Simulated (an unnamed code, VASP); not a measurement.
# ZnBi3 in VASP and in the unnamed code

```
CELL_PARAMETERS angstrom
5.01644 -0.04873 -0.04873
-0.04873 5.01644 0.04873
-0.04873 0.04873 5.01644
ATOMIC_POSITIONS crystal
Zn 0.98208 0.01792 0.01792
Bi 0.98238 0.48223 0.48223
Bi 0.51777 0.01762 0.48223
Bi 0.51777 0.48223 0.01762
```

Alike in both runs: task single point; functional PBEsol; k mesh 9 × 9 × 9; occupations gaussian, width 0.1 eV; no spin polarisation.

|  | VASP | unnamed code |
| --- | --- | --- |
| version | VASP 6.6.1 | unnamed code |
| potentials or method | VASP PAW PBE potentials, release 64 (Zn, Bi_d) | scalar-relativistic, plane waves, PAW |
| plane-wave cutoff (eV) | 520 | 420 |
| valence electrons in the cell | 57 | 57 |

The unnamed code gave:

| Quantity | Value |
| --- | --- |
| gap on the k mesh at the Fermi level (eV) | none |
| pressure (GPa) | -4.7 |
| traceless stress, the component that is largest in VASP (GPa) | 0.35 |
| rms of the force components (eV/Å) | 0.139 |

Which values does VASP return?

gap on the k mesh at the Fermi level (eV): none; pressure (GPa): -4.7; traceless stress, the component that is largest in VASP (GPa): 0.36; rms of the force components (eV/Å): 0.141.

VASP's potentials were made for PBE, not for PBEsol. Atom by atom the forces differ by 0.002 eV/Å (rms over components). A gap of «none» marks a metal or a gap that the smearing closes. With one functional, cell and mesh, what is left measures potentials, basis and numerics.

Neither program's run includes spin-orbit coupling.
